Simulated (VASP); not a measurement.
# Ag5PS3Cl2 (a cell with a defect) in VASP: further runs

The runs below take Ag5PS3Cl2 (a cell with a defect) through single point, with PBE.

Everything below comes from runs of VASP 6.6.1. Logs are shortened: lines on timing, memory, paths and dates and some standing lists are left out, and cuts for length are marked.

### Step 1. The cell of the first run

The cell holds a defect, 11 atoms: a = 7.562 Å, b = 6.365 Å, c = 6.494 Å, α = 60.68°, β = 90.84°, γ = 89.77°.

### Step 2. Single point, PBE

File INCAR:

```
SYSTEM = Ag5PS3Cl2
ALGO = Normal ; EDIFF = 1E-6
ENCUT = 400 ; GGA = PE
GGA_COMPAT = .FALSE. ; ISIF = 2
ISMEAR = 0 ; LASPH = .TRUE.
LCHARG = .FALSE. ; LREAL = .FALSE.
LWAVE = .FALSE. ; NBANDS = 57
NELM = 120 ; PREC = Accurate
SIGMA = 0.05
```

File KPOINTS:

```
k-points
0
G
  1 1 1
  0 0 0
```

File POSCAR:

```
Ag5PS3Cl2
1.0
   -7.5616300000     -0.0720230000      0.0149370000
   -0.0126170000     -0.0012130000      6.3652760000
    0.0478520000      5.6614480000      3.1815580000
Cl Ag S P
2 5 3 1
Direct
    0.4900380000      0.3081140000      0.6102790000
    0.4771710000      0.9573580000      0.3529040000
    0.7773190000      0.6839660000      0.4000200000
    0.2207740000      0.0554070000      0.6260800000
    0.2120360000      0.7083280000      0.3799990000
    0.7918370000      0.0773410000      0.6043900000
    0.5198820000      0.3732330000      0.0144070000
    0.9892140000      0.1178540000      0.2996330000
    0.8162060000      0.6682570000      0.9654800000
    0.2345940000      0.6394120000      0.0268950000
    0.9955830000      0.4512220000      0.0097270000
```

Potentials or basis: VASP PAW PBE potentials, release 64 (Cl, Ag, S, P).

Run with:

```bash
> cat potpaw_PBE.64/Cl/POTCAR potpaw_PBE.64/Ag/POTCAR potpaw_PBE.64/S/POTCAR potpaw_PBE.64/P/POTCAR > POTCAR
> mpirun -np 1 vasp_gam > vasp.out
```

OUTCAR:

```text
SYSTEM = Ag5PS3Cl2
   EDIFF = 1E-6
   ENCUT = 400
   GGA = PE
   ISIF = 2
   ISMEAR = 0
   LASPH = .TRUE.
   LREAL = .FALSE.
   NELM = 120
   PREC = Accurate

 ion  position               nearest neighbor table
   1  0.490  0.308  0.610-   4 2.57   6 2.72   7 2.86   3 3.04   5 3.05
   2  0.477  0.957  0.353-   7 2.50   5 2.52   3 2.77   4 2.91
   3  0.777  0.684  0.400-   2 2.77   9 2.89   8 2.99   1 3.04   5 3.29   6 3.36   6 3.41
   4  0.221  0.055  0.626-   1 2.57   8 2.60  10 2.65   2 2.91   6 3.24   5 3.30
   5  0.212  0.708  0.380-   2 2.52  10 2.54   8 2.92   1 3.05   3 3.29   4 3.30
   6  0.792  0.077  0.604-   8 2.41   9 2.51   1 2.72   4 3.24   3 3.36   3 3.41
   7  0.520  0.373  0.014-   2 2.50  10 2.76   9 2.85   1 2.86
   8  0.989  0.118  0.300-  11 2.03   6 2.41   4 2.60   5 2.92   3 2.99
   9  0.816  0.668  0.965-  11 1.85   6 2.51   7 2.85   3 2.89
  10  0.235  0.639  0.027-  11 2.20   5 2.54   4 2.65   7 2.76
  11  0.996  0.451  0.010-   9 1.85   8 2.03  10 2.20

  LATTYP: Found a triclinic cell.
 ALAT       =     6.4965718963
 B/A-ratio  =     0.9797919151
 C/A-ratio  =     1.1639966228
 COS(alpha) =     0.0039591484
 COS(beta)  =     0.0185771834
 COS(gamma) =     0.4902448094

  Lattice vectors:

 A1 = (  -0.0604690000,  -5.6626610000,   3.1837180000)
 A2 = (  -0.0126170000,  -0.0012130000,   6.3652760000)
 A3 = (  -7.5616300000,  -0.0720230000,   0.0149370000)

Analysis of symmetry for initial positions (statically):
=====================================================================
 Subroutine PRICEL returns:
 Original cell was already a primitive cell.

 Routine SETGRP: Setting up the symmetry group for a
 triclinic supercell.

 Subroutine GETGRP returns: Found  1 space group operations
 (whereof  1 operations were pure point group operations)
 out of a pool of  2 trial point group operations.

The static configuration has the point symmetry C_1 .

Analysis of symmetry for dynamics (positions and initial velocities):
=====================================================================
 Subroutine PRICEL returns:
 Original cell was already a primitive cell.

 Routine SETGRP: Setting up the symmetry group for a
 triclinic supercell.

 Subroutine GETGRP returns: Found  1 space group operations
 (whereof  1 operations were pure point group operations)
 out of a pool of  2 trial point group operations.

The dynamic configuration has the point symmetry C_1 .

 Subroutine INISYM returns: Found  1 space group operations
 (whereof  1 operations are pure point group operations),
 and found     1 'primitive' translations

----------------------------------------------------------------------------------------

                                     Primitive cell

  volume of cell :     272.4993

  direct lattice vectors                    reciprocal lattice vectors
    -7.561630000 -0.072023000  0.014937000    -0.132259186  0.001265078 -0.000261918
    -0.012617000 -0.001213000  6.365276000     0.001151234 -0.088288217  0.157087836
     0.047852000  5.661448000  3.181558000    -0.001682309  0.176630435  0.000030325

  length of vectors
     7.561987747  6.365288620  6.494350974     0.132265495  0.180201894  0.176638449

  position of ions in fractional coordinates (direct lattice)
     0.490038000  0.308114000  0.610279000
     0.477171000  0.957358000  0.352904000
     0.777319000  0.683966000  0.400020000
     0.220774000  0.055407000  0.626080000
     0.212036000  0.708328000  0.379999000
     0.791837000  0.077341000  0.604390000
     0.519882000  0.373233000  0.014407000
     0.989214000  0.117854000  0.299633000
     0.816206000  0.668257000  0.965480000
     0.234594000  0.639412000  0.026895000
     0.995583000  0.451222000  0.009727000

  ion indices of the primitive-cell ions
   primitive index   ion index
                 1           1
                 2           2
                 3           3
                 4           4
                 5           5
                 6           6
                 7           7
                 8           8
                 9           9
                10          10
                11          11

----------------------------------------------------------------------------------------

 KPOINTS: k-points

Automatic generation of k-mesh.
 Grid dimensions read from file:
 generate k-points for:    1    1    1

 Generating k-lattice:

  Cartesian coordinates                     Fractional coordinates (reciprocal lattice)
    -0.132259186  0.001265078 -0.000261918     1.000000000  0.000000000  0.000000000
     0.001151234 -0.088288217  0.157087836    -0.000000000  1.000000000  0.000000000
    -0.001682309  0.176630435  0.000030325     0.000000000  0.000000000  1.000000000

  Length of vectors
     0.132265495  0.180201894  0.176638449

  Shift w.r.t. Gamma in fractional coordinates (k-lattice)
     0.000000000  0.000000000  0.000000000

 Subroutine IBZKPT returns following result:
 ===========================================

 Found      1 irreducible k-points:

 Following reciprocal coordinates:
            Coordinates               Weight
  0.000000  0.000000  0.000000      1.000000
   k-points           NKPTS =      1   k-points in BZ     NKDIM =      1   number of bands    NBANDS=     57
   number of dos      NEDOS =    301   number of ions     NIONS =     11
   total plane-waves  NPLWV =  88200
   dimension x,y,z NGX =    50 NGY =   42 NGZ =   42
   dimension x,y,z NGXF=   100 NGYF=   84 NGZF=   84
   ions per type =               2   5   3   1
   NGX,Y,Z   is equivalent  to a cutoff of  10.99, 10.97, 10.75 a.u.
   NGXF,Y,Z  is equivalent  to a cutoff of  21.98, 21.94, 21.50 a.u.
 SYSTEM =  Ag5PS3Cl2
   PREC   = accura    normal or accurate (medium, high low for compatibility)
   ISTART =      0    job   : 0-new  1-cont  2-samecut
   ICHARG =      2    charge: 1-file 2-atom 10-const
   ISPIN  =      1    spin polarized calculation?
   LNONCOLLINEAR =      F non collinear calculations
   LSORBIT =      F    spin-orbit coupling
   LASPH  =      T    aspherical Exc in radial PAW
   ENCUT  =  400.0 eV  29.40 Ry    5.42 a.u.  12.33 10.38 10.59*2*pi/ulx,y,z
   NELM   =    120;   NELMIN=  2; NELMDL= -5     # of ELM steps
   EDIFF  = 0.1E-05   stopping-criterion for ELM
   LREAL  =      F    real-space projection
   EDIFFG = 0.1E-04   stopping-criterion for IOM
   NSW    =      0    number of steps for IOM
   IBRION =     -1    ionic relax: 0-MD 1-quasi-New 2-CG
   NFREE  =      0    steps in history (QN), initial steepest desc. (CG)
   ISIF   =      2    stress and relaxation
   ISYM   =      2    0-nonsym 1-usesym 2-fastsym
   POTIM  = 0.5000    time-step for ionic-motion
   TEBEG  =    0.0;   TEEND  =   0.0 temperature during run
   PSTRESS=    0.0 pullay stress
   NELECT =      92.0000    total number of electrons
   NUPDOWN=      -1.0000    fix difference up-down
   EMIN   =  10.00;   EMAX   =-10.00  energy-range for DOS
   EFERMI =   0.00;   METHOD = LEGACY
   ISMEAR =     0;   SIGMA  =   0.05  broadening in eV -4-tet -1-fermi 0-gaus
   EFERMI_NEDOS =   21; number of points for ismear=-14 and -15
   IALGO  =     38    algorithm
   IMIX   =      4    mixing-type and parameters
     AMIX     =   0.40;   BMIX     =  1.00
     AMIX_MAG =   1.60;   BMIX_MAG =  1.00
  volume/ion in A,a.u.               =      24.77       167.17
  Fermi-wavevector in a.u.,A,eV,Ry     =   1.139941  2.154176 17.680295  1.299465
  Thomas-Fermi vector in A             =   2.276644
   LORBIT       =      0    0 simple, 1 ext, 2 COOP (PROOUT), +10 PAW based schemes
   GGA     = PE    functional components
   LHFCALC =     F    Hartree Fock is set to
   AEXX    =    0.0000 exact exchange contribution
   IVDW    =     0    specifies the selected vdW correction
   LEPSILON=     F    determine dielectric tensor
   LRPA    =     F    only Hartree local field effects (RPA)
 non-spin polarized calculation
 Gauss-broadening in eV      SIGMA  =   0.05
  energy-cutoff  :      400.00
  volume of cell :      272.50
 maximum number of plane-waves:      2480
 NGX is ok and might be reduce to    50
   NGX = 25   NGY = 21   NGZ = 21

 number of electron      91.9999991 magnetization

 Free energy of the ion-electron system (eV)
  ---------------------------------------------------
  ext. energy  EPLUGINS =         0.00000000
  ---------------------------------------------------
  free energy    TOTEN  =       -36.49414890 eV

  energy without entropy =      -36.49414890  energy(sigma->0) =      -36.49414890

 E-fermi :   2.7662     XC(G=0):  -9.0553

 val. band max:        2.4967569725   @ k =   0.0000   0.0000   0.0000
 cond. band min:       4.3262607245   @ k =   0.0000   0.0000   0.0000
 fundamental gap:      1.8295037520
 Fermi energy:         2.7661862825

 k-point     1 :       0.0000    0.0000    0.0000
  band No.  band energies     occupation
      1     -12.6743      2.00000
      2     -11.9050      2.00000
      3     -11.5498      2.00000
      4     -10.4282      2.00000
      5      -9.3369      2.00000
      6      -5.8288      2.00000
      7      -3.0395      2.00000
      8      -2.3806      2.00000
      9      -1.9457      2.00000
     10      -1.8303      2.00000
     11      -1.6688      2.00000
     12      -1.3801      2.00000
     13      -1.2464      2.00000
     14      -1.0744      2.00000
     15      -1.0317      2.00000
     16      -0.8768      2.00000
     17      -0.6924      2.00000
     18      -0.5789      2.00000
     19      -0.5485      2.00000
     20      -0.3915      2.00000
     21      -0.3162      2.00000
     22      -0.0848      2.00000
     23      -0.0421      2.00000
     24       0.0053      2.00000
     25       0.0319      2.00000
     26       0.1112      2.00000
     27       0.1633      2.00000
     28       0.2224      2.00000
     29       0.2638      2.00000
     30       0.2792      2.00000
     31       0.3132      2.00000
     32       0.3931      2.00000
     33       0.4370      2.00000
     34       0.4963      2.00000
     35       0.5650      2.00000
     36       0.6880      2.00000
     37       0.7867      2.00000
     38       0.8439      2.00000
     39       1.1641      2.00000
     40       1.3035      2.00000
     41       1.5109      2.00000
     42       1.6787      2.00000
     43       2.0034      2.00000
     44       2.0702      2.00000
     45       2.2671      2.00000
     46       2.4968      2.00000
     47       4.3263      0.00000
     48       5.4758      0.00000
     49       5.7728      0.00000
     50       6.1146      0.00000
     51       6.3503      0.00000
     52       6.8185      0.00000
     53       7.2838      0.00000
     54       7.6903      0.00000
     55       7.8273      0.00000
     56       8.7593      0.00000
     57       9.2097      0.00000

------------------------ aborting loop because EDIFF is reached ----------------------------------------

  FORCE on cell =-STRESS in cart. coord.  units (eV):
  Direction    XX          YY          ZZ          XY          YZ          ZX
  --------------------------------------------------------------------------------------
  -------------------------------------------------------------------------------------
  Total        3.4641063     -5.5200258     -1.2499407     -0.3034986     -0.3838058      5.1742378
  in kB       20.3674362    -32.4553479     -7.3491072     -1.7844395     -2.2566109     30.4222646
  external PRESSURE =      -6.4790063 kB  Pullay stress =       0.0000000 kB

 VOLUME and BASIS-vectors are now :
 -----------------------------------------------------------------------------
  energy-cutoff  :      400.00
  volume of cell :      272.50
      direct lattice vectors                 reciprocal lattice vectors
    -7.561630000 -0.072023000  0.014937000    -0.132259186  0.001265078 -0.000261918
    -0.012617000 -0.001213000  6.365276000     0.001151234 -0.088288217  0.157087836
     0.047852000  5.661448000  3.181558000    -0.001682309  0.176630435  0.000030325

 POSITION                                       TOTAL-FORCE (eV/Angst)
 -----------------------------------------------------------------------------------
     -3.68017      3.41940      3.91019        -0.561649      0.539983      0.420312
     -3.60338      1.96242      7.22376        -0.796486     -0.205244     -0.571372
     -5.86729      2.20788      5.63793        -0.391887     -0.225065     -0.363608
     -1.64015      3.52855      2.34789         0.309263      0.059644      0.050019
     -1.59409      2.13521      5.72086         0.572116      0.130018     -0.596627
     -5.95963      3.36460      2.42703         0.200312     -0.095537      0.767595
     -3.93518      0.04367      2.42933         0.397738     -0.326714      0.078903
     -7.46722      1.62497      1.71825        -0.461663      0.281325     -1.092593
     -6.13408      5.40642      7.33756         5.152312      0.431515      3.657508
     -1.78069      0.13459      4.15911         0.599423     -0.043430     -0.261068
     -7.53346     -0.01718      2.91797        -5.019478     -0.546495     -2.089069
 -----------------------------------------------------------------------------------
    total drift:                               -0.000719     -0.000078      0.000103

  FREE ENERGIE OF THE ION-ELECTRON SYSTEM (eV)
  ---------------------------------------------------
  free  energy   TOTEN  =       -36.4941489008 eV

  energy  without entropy=      -36.4941489008  energy(sigma->0) =      -36.49414890
```

It took 28 s on 1 thread of Intel Xeon 8481C, shared host; peak memory 0.27 GiB.

Results:

* Free energy: -36.4941 eV
* Pressure: -0.6 GPa
* Largest force: 6.333 eV/Å

Forces in eV/Å, atoms in the order of the input:
```
Cl  -0.562  0.540  0.420
Cl  -0.796 -0.205 -0.571
Ag  -0.392 -0.225 -0.364
Ag   0.309  0.060  0.050
Ag   0.572  0.130 -0.597
Ag   0.200 -0.096  0.768
Ag   0.398 -0.327  0.079
S   -0.462  0.281 -1.093
S    5.152  0.432  3.658
S    0.599 -0.043 -0.261
P   -5.019 -0.546 -2.089
```

Caveat: the k points lie up to 1.13 Å⁻¹ apart, too coarse for converged energies, forces and pressures.

[end of part 1 of 2]
